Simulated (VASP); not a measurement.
Set up this calculation in VASP 6.6.1, as the native input.

| Item | Value |
| --- | --- |
| Task | single point |
| Functional | LDA |
| Potentials or basis | VASP PAW LDA potentials, release 64 (Mo_sv, S) |
| Cutoff | 400 eV |
| k mesh | 6 × 6 × 1 |
| Occupations | gaussian, width 0.01 eV |
| Spin | no spin polarisation |
| Dipole correction | yes |
| Further INCAR settings | ALGO = Normal; EDIFF = 1e-06; NBANDS = 35; NELMDL = -8 |

The structure of MoS2 lies in POSCAR:

```
MoS2
1.0
    3.1724071981      0.0000000000      0.0000000000
   -1.5862035991      2.7473852247      0.0000000000
    0.0000000000      0.0000000000     43.3800358432
Mo S
2 4
Direct
    0.3333333333      0.6666666667      0.2508844385
    0.6666666667      0.3333333333      0.3945737650
    0.6666666667      0.3333333333      0.2867569970
    0.6666666667      0.3333333333      0.2150308747
    0.3333333333      0.6666666667      0.4304273288
    0.3333333333      0.6666666667      0.3587012064
```

These files were run (other wordings do the same):

INCAR

```
PREC     = Accurate       # precision mode
ENCUT    = 400            # plane-wave cutoff, eV
EDIFF    = 1E-6           # SCF threshold, eV
ISMEAR   = 0              # smearing method
SIGMA    = 0.01           # smearing width, eV
LREAL    = F              # projectors in reciprocal space
LASPH    = T              # aspherical terms in the spheres
NELM     = 120            # most SCF steps
ALGO     = Normal         # electronic algorithm
ISIF     = 2              # what is computed and relaxed
LWAVE    = F              # write WAVECAR
LCHARG   = T              # write CHGCAR
LDIPOL   = T            
IDIPOL   = 3            
DIPOL    = 0.5 0.5 0.323
LELF     = T              # ELF
LVHAR    = T            
LVACPOTAV= T            
NBANDS   = 35             # bands
GGA_COMPAT= F            
NELMDL   = -8
```

KPOINTS

```
regular mesh
0
Gamma
  6 6 1
```

Potentials or basis: VASP PAW LDA potentials, release 64 (Mo_sv, S).

Run with:

```bash
$ cat potpaw_LDA.64/Mo_sv/POTCAR potpaw_LDA.64/S/POTCAR > POTCAR
$ mpirun -np 1 vasp_std > vasp.out
```

It gave:

```
Largest force                          : 0.379 eV/Å
Band gap on the k mesh                 : 1.22 eV (least direct gap 1.67 eV)
Ionisation potential of the upper face : 5.71 eV
```

Wall time 4.6 min on 1 thread of AMD EPYC 7R13, with other jobs on the host, peak memory 0.29 GiB.
